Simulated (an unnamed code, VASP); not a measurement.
# One calculation of Ba2Ir, two programs

INCAR

```
ALGO     = Normal         # electronic algorithm
EDIFF    = 1E-6           # SCF threshold, eV
EDIFFG   = -0.04          # ionic threshold
ENCUT    = 600            # plane-wave cutoff, eV
GGA      = PE             # functional
IBRION   = 2              # ionic algorithm
ISIF     = 3              # what is computed and relaxed
ISMEAR   = 0              # smearing method
LASPH    = True           # aspherical terms in the spheres
LCHARG   = False          # write CHGCAR
LREAL    = False          # projectors in reciprocal space
LWAVE    = False          # write WAVECAR
NELM     = 100            # most SCF steps
NSW      = 90             # ionic steps
PREC     = Accurate       # precision mode
SIGMA    = 0.1            # smearing width, eV
```

KPOINTS

```
k-points
0
Gamma
  6 6 4
```

The input POSCAR:

```
Ba2Ir
1.0
    4.4644060427      0.0000000000      0.0000000000
   -2.2322030213      3.8662890458      0.0000000000
    0.0000000000      0.0000000000      4.8203719730
Ba Ir
2 1
Direct
    0.3333333333      0.6666666667      0.5000000000
    0.6666666667      0.3333333333      0.5000000000
    0.0000000000      0.0000000000      0.0000000000
```

Input for the unnamed code:

```yaml
crystal:
  lattice:
    - [4.4644060427, 0.0, 0.0]
    - [-2.2322030213, 3.8662890458, 0.0]
    - [0.0, 0.0, 4.820371973]
  atoms:
    - { symbol: Ba, position: [0.3333333333, 0.6666666667, 0.5] }
    - { symbol: Ba, position: [0.6666666667, 0.3333333333, 0.5] }
    - { symbol: Ir, position: [0.0, 0.0, 0.0] }
basis:
  ecutwfc: 420
kpoints:
  mp_grid: { grid: [6, 6, 4] }
hamiltonian:
  xc: pbe
scf:
  occupations: { method: gaussian, width: 0.1 }
  lower_state_search: "off"
output:
  forces: true
  stress: true
  eigenvalues: true
relax:
  adjacent_minimum: "off"
  f_tol: 0.04
  max_steps: 70
  cell: { stress_tol: 0.4 }
```

Alike in both runs: task relaxation of cell and atoms; functional PBE; k mesh 6 × 6 × 4; occupations gaussian, width 0.1 eV; no spin polarisation.

|  | VASP | unnamed code |
| --- | --- | --- |
| version | VASP 6.6.1 | unnamed code |
| potentials or method | VASP PAW PBE potentials, release 64 (Ba_sv, Ir) | scalar-relativistic, plane waves, PAW |
| plane-wave cutoff (eV) | 600 | 420 |
| valence electrons in the cell | 29 | 37 |

|  | VASP | unnamed code | unnamed code less VASP |
| --- | --- | --- | --- |
| gap on the k mesh at the Fermi level, each at its own relaxed structure (eV) | none | none | - |
| relaxed volume (Å³/atom) | 29.47 | 28.11 | -1.352 |
| relaxed length of the cell vector where the two differ most in proportion (Å) | 5.471 | 5.377 | -0.0932 |

A gap of «none» marks a metal or a gap that the smearing closes. VASP's potentials hold 29 valence electrons a cell and the unnamed code's 37, so a difference there can come from the potentials and not from the codes.

Spin-orbit coupling is off throughout.

Cost of the runs:

- unnamed code: 39 s of wall time on 1 thread of an Arm Neoverse V2, started by `dft run input.yaml --threads 1 --pin off --max-ram 2560MiB --backend cpu --events-out ev --progress --plain --runs-dir out`.

Each time is that of a single run on a shared host, so it is rough. The unnamed code's time covers its whole relaxation, of 12 steps. The unnamed code was a development build.
